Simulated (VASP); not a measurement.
# CuI (F-43m) in VASP: notebook

The runs below take CuI through single point, with PBEsol.

Program: VASP 6.6.1. These are calculated values, not measurements. Logs are shortened: lines on timing, memory, paths and dates and some standing lists are left out, and cuts for length are marked.

### Step 1. The cell of the first run

Symmetry: F-43m, No. 216, cubic system. The conventional cell has a = 5.939 Å, b = 5.939 Å, c = 5.939 Å, α = 90.00°, β = 90.00°, γ = 90.00°. Cu (site symmetry -43m) has 4 I at 2.57 Å within 3.4 Å. Within 3.4 Å of I (site symmetry -43m) lie 4 Cu at 2.57 Å.

### Step 2. Single point, PBEsol

INCAR reads:

```
ALGO = Normal
EDIFF = 1E-6
ENCUT = 600
GGA = PS
GGA_COMPAT = F
ISIF = 2
ISMEAR = 0
LASPH = T
LCHARG = F
LREAL = F
LWAVE = F
NBANDS = 16
NELM = 120
PREC = Accurate
SIGMA = 0.02
```

KPOINTS reads:

```
k-points
0
Gamma
  8 8 8
```

POSCAR reads:

```
CuI
1.0
    0.0000000000      2.9693172963      2.9693172963
    2.9693172963      0.0000000000      2.9693172963
    2.9693172963      2.9693172963      0.0000000000
Cu I
1 1
Direct
    0.0000000000      0.0000000000      0.0000000000
    0.2500000000      0.2500000000      0.2500000000
```

Potentials or basis: VASP PAW PBE potentials, release 64 (Cu, I).

Run with:

```console
cat potpaw_PBE.64/Cu/POTCAR potpaw_PBE.64/I/POTCAR > POTCAR
mpirun -np 1 vasp_std > vasp.out
```

OUTCAR:

```text
EDIFF = 1E-6
   ENCUT = 600
   GGA = PS
   ISIF = 2
   ISMEAR = 0
   LASPH = T
   LREAL = F
   NELM = 120
   PREC = Accurate

 ion  position               nearest neighbor table
   1  0.000  0.000  0.000-   2 2.57   2 2.57   2 2.57   2 2.57
   2  0.250  0.250  0.250-   1 2.57   1 2.57   1 2.57   1 2.57

  LATTYP: Found a face centered cubic cell.
 ALAT       =     5.9386345926

  Lattice vectors:

 A1 = (   0.0000000000,   2.9693172963,   2.9693172963)
 A2 = (   2.9693172963,   0.0000000000,   2.9693172963)
 A3 = (   2.9693172963,   2.9693172963,   0.0000000000)

Analysis of symmetry for initial positions (statically):
=====================================================================
 Subroutine PRICEL returns:
 Original cell was already a primitive cell.

 Routine SETGRP: Setting up the symmetry group for a
 face centered cubic supercell.

 Subroutine GETGRP returns: Found 24 space group operations
 (whereof 24 operations were pure point group operations)
 out of a pool of 48 trial point group operations.

The static configuration has the point symmetry T_d .

Analysis of symmetry for dynamics (positions and initial velocities):
=====================================================================
 Subroutine PRICEL returns:
 Original cell was already a primitive cell.

 Routine SETGRP: Setting up the symmetry group for a
 face centered cubic supercell.

 Subroutine GETGRP returns: Found 24 space group operations
 (whereof 24 operations were pure point group operations)
 out of a pool of 48 trial point group operations.

The dynamic configuration has the point symmetry T_d .

 Subroutine INISYM returns: Found 24 space group operations
 (whereof 24 operations are pure point group operations),
 and found     1 'primitive' translations

----------------------------------------------------------------------------------------

                                     Primitive cell

  volume of cell :      52.3600

  direct lattice vectors                    reciprocal lattice vectors
     0.000000000  2.969317296  2.969317296    -0.168388875  0.168388875  0.168388875
     2.969317296  0.000000000  2.969317296     0.168388875 -0.168388875  0.168388875
     2.969317296  2.969317296  0.000000000     0.168388875  0.168388875 -0.168388875

  length of vectors
     4.199248791  4.199248791  4.199248791     0.291658087  0.291658087  0.291658087

  position of ions in fractional coordinates (direct lattice)
     0.000000000  0.000000000  0.000000000
     0.250000000  0.250000000  0.250000000

  ion indices of the primitive-cell ions
   primitive index   ion index
                 1           1
                 2           2

----------------------------------------------------------------------------------------

 KPOINTS: k-points

Automatic generation of k-mesh.
 Grid dimensions read from file:
 generate k-points for:    8    8    8

 Generating k-lattice:

  Cartesian coordinates                     Fractional coordinates (reciprocal lattice)
    -0.021048609  0.021048609  0.021048609     0.125000000  0.000000000  0.000000000
     0.021048609 -0.021048609  0.021048609     0.000000000  0.125000000  0.000000000
     0.021048609  0.021048609 -0.021048609     0.000000000  0.000000000  0.125000000

  Length of vectors
     0.036457261  0.036457261  0.036457261

  Shift w.r.t. Gamma in fractional coordinates (k-lattice)
     0.000000000  0.000000000  0.000000000

 Subroutine IBZKPT returns following result:
 ===========================================

 Found     29 irreducible k-points:

 Following reciprocal coordinates:
            Coordinates               Weight
  0.000000  0.000000  0.000000      1.000000
  0.125000  0.000000  0.000000      8.000000
  0.250000  0.000000  0.000000      8.000000
  0.375000  0.000000  0.000000      8.000000
  0.500000  0.000000  0.000000      4.000000
  0.125000  0.125000  0.000000      6.000000
[... 16 lines left out ...]
  0.500000  0.250000  0.125000     48.000000
 -0.375000  0.250000  0.125000     24.000000
 [... further k-points ...]
   k-points           NKPTS =     29   k-points in BZ     NKDIM =     29   number of bands    NBANDS=     16
   number of dos      NEDOS =    301   number of ions     NIONS =      2
   total plane-waves  NPLWV =  46656
   dimension x,y,z NGX =    36 NGY =   36 NGZ =   36
   dimension x,y,z NGXF=    72 NGYF=   72 NGZF=   72
   ions per type =               1   1
   NGX,Y,Z   is equivalent  to a cutoff of  14.25, 14.25, 14.25 a.u.
   NGXF,Y,Z  is equivalent  to a cutoff of  28.50, 28.50, 28.50 a.u.
 SYSTEM =  unknown system
   PREC   = accura    normal or accurate (medium, high low for compatibility)
   ISTART =      0    job   : 0-new  1-cont  2-samecut
   ICHARG =      2    charge: 1-file 2-atom 10-const
   ISPIN  =      1    spin polarized calculation?
   LNONCOLLINEAR =      F non collinear calculations
   LSORBIT =      F    spin-orbit coupling
   LASPH  =      T    aspherical Exc in radial PAW
   ENCUT  =  600.0 eV  44.10 Ry    6.64 a.u.   8.39  8.39  8.39*2*pi/ulx,y,z
   NELM   =    120;   NELMIN=  2; NELMDL= -5     # of ELM steps
   EDIFF  = 0.1E-05   stopping-criterion for ELM
   LREAL  =      F    real-space projection
   EDIFFG = 0.1E-04   stopping-criterion for IOM
   NSW    =      0    number of steps for IOM
   IBRION =     -1    ionic relax: 0-MD 1-quasi-New 2-CG
   NFREE  =      0    steps in history (QN), initial steepest desc. (CG)
   ISIF   =      2    stress and relaxation
   ISYM   =      2    0-nonsym 1-usesym 2-fastsym
   POTIM  = 0.5000    time-step for ionic-motion
   TEBEG  =    0.0;   TEEND  =   0.0 temperature during run
   PSTRESS=    0.0 pullay stress
   NELECT =      18.0000    total number of electrons
   NUPDOWN=      -1.0000    fix difference up-down
   EMIN   =  10.00;   EMAX   =-10.00  energy-range for DOS
   EFERMI =   0.00;   METHOD = LEGACY
   ISMEAR =     0;   SIGMA  =   0.02  broadening in eV -4-tet -1-fermi 0-gaus
   EFERMI_NEDOS =   21; number of points for ismear=-14 and -15
   IALGO  =     38    algorithm
   IMIX   =      4    mixing-type and parameters
     AMIX     =   0.40;   BMIX     =  1.00
     AMIX_MAG =   1.60;   BMIX_MAG =  1.00
  volume/ion in A,a.u.               =      26.18       176.67
  Fermi-wavevector in a.u.,A,eV,Ry     =   1.146830  2.167195 17.894643  1.315219
  Thomas-Fermi vector in A             =   2.283513
   LORBIT       =      0    0 simple, 1 ext, 2 COOP (PROOUT), +10 PAW based schemes
   GGA     = PS    functional components
   LHFCALC =     F    Hartree Fock is set to
   AEXX    =    0.0000 exact exchange contribution
   IVDW    =     0    specifies the selected vdW correction
   LEPSILON=     F    determine dielectric tensor
   LRPA    =     F    only Hartree local field effects (RPA)
 non-spin polarized calculation
 Gauss-broadening in eV      SIGMA  =   0.02
  energy-cutoff  :      600.00
  volume of cell :       52.36
 maximum number of plane-waves:      1807
 NGX is ok and might be reduce to    36

 number of electron      17.9999992 magnetization

 Free energy of the ion-electron system (eV)
  ---------------------------------------------------
  ext. energy  EPLUGINS =         0.00000000
  ---------------------------------------------------
  free energy    TOTEN  =        -6.32064767 eV

  energy without entropy =       -6.32064767  energy(sigma->0) =       -6.32064767

 E-fermi :   5.0791     XC(G=0):  -9.4291

 val. band max:        4.9745169598   @ k =   0.0000   0.0000   0.0000
 cond. band min:       6.1730344403   @ k =   0.0000   0.0000   0.0000
 fundamental gap:      1.1985174805
 Fermi energy:         5.0790515370

 k-point     1 :       0.0000    0.0000    0.0000
  band No.  band energies     occupation
      1      -9.3933      2.00000
      2       1.0353      2.00000
      3       1.0353      2.00000
      4       1.0353      2.00000
      5       2.8269      2.00000
      6       2.8269      2.00000
[... 8 lines left out ...]
     15      14.6656      0.00000
     16      14.6656      0.00000

 k-point     2 :       0.1250    0.0000    0.0000
  band No.  band energies     occupation
      1      -9.3091      2.00000
      2       0.7336      2.00000
      3       1.0440      2.00000
      4       1.0440      2.00000
      5       2.8195      2.00000
      6       2.8195      2.00000
[... 8 lines left out ...]
     15      13.9083      0.00000
     16      13.9083      0.00000

 k-point     3 :       0.2500    0.0000    0.0000
  band No.  band energies     occupation
      1      -9.0917      2.00000
      2      -0.0002      2.00000
      3       1.0613      2.00000
      4       1.0613      2.00000
      5       2.8155      2.00000
      6       2.8155      2.00000
[... 8 lines left out ...]
     15      13.6976      0.00000
     16      13.7655      0.00000

 k-point     4 :       0.3750    0.0000    0.0000
  band No.  band energies     occupation
      1      -8.8500      2.00000
      2      -0.7281      2.00000
      3       1.0725      2.00000
      4       1.0725      2.00000
      5       2.8373      2.00000
      6       2.8373      2.00000
[... 8 lines left out ...]
     15      14.6837      0.00000
     16      14.6837      0.00000

 k-point     5 :       0.5000    0.0000    0.0000
  band No.  band energies     occupation
      1      -8.7410      2.00000
      2      -1.0279      2.00000
      3       1.0751      2.00000
      4       1.0751      2.00000
      5       2.8571      2.00000
      6       2.8571      2.00000
[... 8 lines left out ...]
     15      16.0057      0.00000
     16      16.0057      0.00000

 k-point     6 :       0.1250    0.1250    0.0000
  band No.  band energies     occupation
      1      -9.2810      2.00000
      2       0.6961      2.00000
      3       1.0227      2.00000
      4       1.0227      2.00000
      5       2.7903      2.00000
      6       2.8408      2.00000
[... 8 lines left out ...]
     15      14.3490      0.00000
     16      14.8244      0.00000

 k-point     7 :       0.2500    0.1250    0.0000
  band No.  band energies     occupation
      1      -9.1073      2.00000
      2       0.1741      2.00000
      3       1.0098      2.00000
      4       1.0210      2.00000
      5       2.7644      2.00000
      6       2.8507      2.00000
[... 8 lines left out ...]
     15      14.6454      0.00000
     16      15.0664      0.00000

 k-point     8 :       0.3750    0.1250    0.0000
  band No.  band energies     occupation
      1      -8.8703      2.00000
      2      -0.4901      2.00000
      3       0.9464      2.00000
      4       1.0356      2.00000
      5       2.7795      2.00000
      6       2.8635      2.00000
[... 8 lines left out ...]
     15      14.7534      0.00000
     16      15.3111      0.00000

 k-point     9 :       0.5000    0.1250    0.0000
  band No.  band energies     occupation
      1      -8.7113      2.00000
      2      -0.8957      2.00000
      3       0.8605      2.00000
      4       1.0600      2.00000
      5       2.8084      2.00000
      6       2.8604      2.00000
[... 8 lines left out ...]
     15      15.5682      0.00000
     16      16.0300      0.00000
[... 172 lines left out ...]
 k-point    19 :       0.5000    0.3750    0.0000
  band No.  band energies     occupation
      1      -8.5542      2.00000
      2      -0.8504      2.00000
      3       0.7418      2.00000
      4       0.9822      2.00000
      5       2.7291      2.00000
      6       2.8996      2.00000
[... 8 lines left out ...]
     15      16.4119      0.00000
     16      17.4746      0.00000

 k-point    20 :      -0.3750    0.3750    0.0000
  band No.  band energies     occupation
      1      -8.5346      2.00000
      2      -0.6559      2.00000
      3       0.2368      2.00000
      4       1.0206      2.00000
      5       2.6768      2.00000
      6       2.8533      2.00000
[... 8 lines left out ...]
     15      15.0682      0.00000
     16      18.6173      0.00000

 k-point    21 :       0.5000    0.5000    0.0000
  band No.  band energies     occupation
      1      -8.5183      2.00000
      2      -0.9977      2.00000
      3       0.9651      2.00000
      4       0.9651      2.00000
      5       2.7818      2.00000
      6       2.8951      2.00000
[... 8 lines left out ...]
     15      16.4355      0.00000
     16      17.2086      0.00000

 k-point    22 :       0.3750    0.2500    0.1250
  band No.  band energies     occupation
      1      -8.9221      2.00000
      2      -0.2087      2.00000
      3       0.8229      2.00000
      4       1.0535      2.00000
      5       2.7459      2.00000
      6       2.8674      2.00000
[... 8 lines left out ...]
     15      15.3770      0.00000
     16      16.3929      0.00000

 k-point    23 :       0.5000    0.2500    0.1250
  band No.  band energies     occupation
      1      -8.7203      2.00000
      2      -0.5763      2.00000
      3       0.5831      2.00000
      4       1.0449      2.00000
      5       2.7723      2.00000
      6       2.8424      2.00000
[... 8 lines left out ...]
     15      15.7187      0.00000
     16      16.5249      0.00000

 k-point    24 :      -0.3750    0.2500    0.1250
  band No.  band energies     occupation
      1      -8.6309      2.00000
      2      -0.7364      2.00000
      3       0.4775      2.00000
      4       1.0336      2.00000
      5       2.7517      2.00000
      6       2.8377      2.00000
[... 8 lines left out ...]
     15      15.7527      0.00000
     16      16.4352      0.00000

 [... further k-points ...]

------------------------ aborting loop because EDIFF is reached ----------------------------------------

  FORCE on cell =-STRESS in cart. coord.  units (eV):
  Direction    XX          YY          ZZ          XY          YZ          ZX
  --------------------------------------------------------------------------------------
  -------------------------------------------------------------------------------------
  Total        0.1575858      0.1575858      0.1575858     -0.0000000     -0.0000000      0.0000000
  in kB        4.8220063      4.8220063      4.8220063     -0.0000000     -0.0000000      0.0000000
  external PRESSURE =       4.8220063 kB  Pullay stress =       0.0000000 kB

 VOLUME and BASIS-vectors are now :
 -----------------------------------------------------------------------------
  energy-cutoff  :      600.00
  volume of cell :       52.36
      direct lattice vectors                 reciprocal lattice vectors
     0.000000000  2.969317296  2.969317296    -0.168388875  0.168388875  0.168388875
     2.969317296  0.000000000  2.969317296     0.168388875 -0.168388875  0.168388875
     2.969317296  2.969317296  0.000000000     0.168388875  0.168388875 -0.168388875

 POSITION                                       TOTAL-FORCE (eV/Angst)
 -----------------------------------------------------------------------------------
      0.00000      0.00000      0.00000         0.000000      0.000000      0.000000
      1.48466      1.48466      1.48466        -0.000000     -0.000000     -0.000000
 -----------------------------------------------------------------------------------
    total drift:                                0.000000      0.000000      0.000000

  FREE ENERGIE OF THE ION-ELECTRON SYSTEM (eV)
  ---------------------------------------------------
  free  energy   TOTEN  =        -6.3206476701 eV

  energy  without entropy=       -6.3206476701  energy(sigma->0) =       -6.32064767
```

It took 38 s on 1 thread of AMD EPYC 7R13 (Zen 3), shared host; peak memory 0.18 GiB.

Results:

| Quantity | Value |
| --- | --- |
| Free energy | -6.3206 eV |
| Pressure | 0.5 GPa |
| Band gap on the k mesh | 1.20 eV |

Levels at points of the mesh, in eV from the valence-band top:
```csv
k point,band 6,band 7,band 8,band 9,band 10,band 11,band 12,band 13
"(0.00, 0.00, 0.00)",-2.15,0.00,0.00,0.00,1.20,4.76,4.76,4.76
"(0.50, 0.00, 0.00)",-2.12,-2.07,-0.82,-0.82,2.13,5.31,5.31,7.33
"(0.50, 0.50, 0.00)",-2.08,-2.05,-1.75,-1.75,2.48,2.81,9.52,10.04
```

Caveat: the PAW data sets were made with another functional, which shifts forces and pressure a little; spin-orbit coupling is left out, which moves the levels of the heavy elements.

### Step 3. Single point, PBEsol

INCAR reads:

```
SYSTEM = CuI
PREC     = Accurate       ! precision mode
ENCUT    = 600            ! plane-wave cutoff, eV
EDIFF    = 1E-6           ! SCF threshold, eV
ISMEAR   = 0              ! smearing method
SIGMA    = 0.02           ! smearing width, eV
LREAL    = .False.        ! projectors in reciprocal space
LASPH    = .True.         ! aspherical terms in the spheres
NELM     = 120            ! most SCF steps
ALGO     = Normal         ! electronic algorithm
ISIF     = 2              ! what is computed and relaxed
LWAVE    = .False.        ! write WAVECAR
LCHARG   = .False.        ! write CHGCAR
GGA      = PS             ! functional
NBANDS   = 16             ! bands
GGA_COMPAT= .False.
```

KPOINTS reads:

```
regular mesh
0
Gamma
  8 8 8
  0 0 0
```

POSCAR is that of step 2.

Potentials or basis: VASP PAW PBE potentials, release 64 (Cu, I).

Run with:

```console
cat potpaw_PBE.64/Cu/POTCAR potpaw_PBE.64/I/POTCAR > POTCAR
mpirun -np 1 vasp_std > vasp.out
```

Run time: 39 s. Hardware: 1 thread of AMD EPYC 7R13 (Zen 3), shared host; peak memory 0.19 GiB.

The run converged. Its results:

```yaml
Free_energy: -6.3206 eV
Pressure: 0.5 GPa
Band_gap_on_the_k_mesh: 1.20 eV
```

Levels at points of the mesh, in eV from the valence-band top:
| k point | band 7 | band 8 | band 9 | band 10 | band 11 | band 12 |
| --- | --- | --- | --- | --- | --- | --- |
| (0.00, 0.00, 0.00) | 0.00 | 0.00 | 0.00 | 1.20 | 4.76 | 4.76 |
| (0.50, 0.00, 0.00) | -2.07 | -0.82 | -0.82 | 2.13 | 5.31 | 5.31 |
| (0.50, 0.50, 0.00) | -2.05 | -1.75 | -1.75 | 2.48 | 2.81 | 9.52 |

Caveat: the PAW data sets were made with another functional, which shifts forces and pressure a little; spin-orbit coupling is left out, which moves the levels of the heavy elements.
